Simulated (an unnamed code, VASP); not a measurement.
**OsO in VASP and in the unnamed code**

```xyz
2
Lattice="0.0000 2.3193 2.3193 2.3193 0.0000 2.3193 2.3193 2.3193 0.0000" Properties=species:S:1:pos:R:3 pbc="T T T"
Os    0.0000    0.0000    0.0000
O     1.1597    1.1597    1.1597
```

Alike in both runs: functional PBE; k mesh 20 × 20 × 20; occupations gaussian, width 0.1 eV; no spin polarisation.

The unnamed code relaxed the structure, and its values are those at the end. VASP's run is a single point on that final structure, the one shown.

|  | VASP | unnamed code |
| --- | --- | --- |
| version | VASP 6.6.1 | unnamed code |
| potentials or method | VASP PAW PBE potentials, release 64 (Os_sv_GW, O) | scalar-relativistic, plane waves, PAW |
| plane-wave cutoff (eV) | 700 | 420 |
| valence electrons in the cell | 22 | 22 |

The unnamed code gave:

| Item | Value |
| --- | --- |
| gap on the k mesh at the Fermi level (eV) | none |
| pressure (GPa) | 0.0 |

What did VASP give for the same quantities?

gap on the k mesh at the Fermi level (eV): none; pressure (GPa): 0.4.

A gap of «none» marks a metal or a gap that the smearing closes.

Neither program's run includes spin-orbit coupling.

Time and hardware:

|  | VASP | unnamed code |
| --- | --- | --- |
| wall time | not given | 32 s |
| run on | 1 core | 1 thread |
| processor | AMD EPYC 7R43 (Zen 3) | Arm Neoverse V1 |
| launch command | `mpirun -np 1 vasp_std > vasp.out` | `dft run input.yaml --threads 1 --pin off --max-ram 2560MiB --backend cpu --events-out ev --progress --plain --runs-dir out` |

Each time is that of a single run on a host shared with other jobs, which can slow it. The unnamed code's time covers its whole relaxation, of 3 steps. The unnamed code was a development build. These times show the scale of the cost.
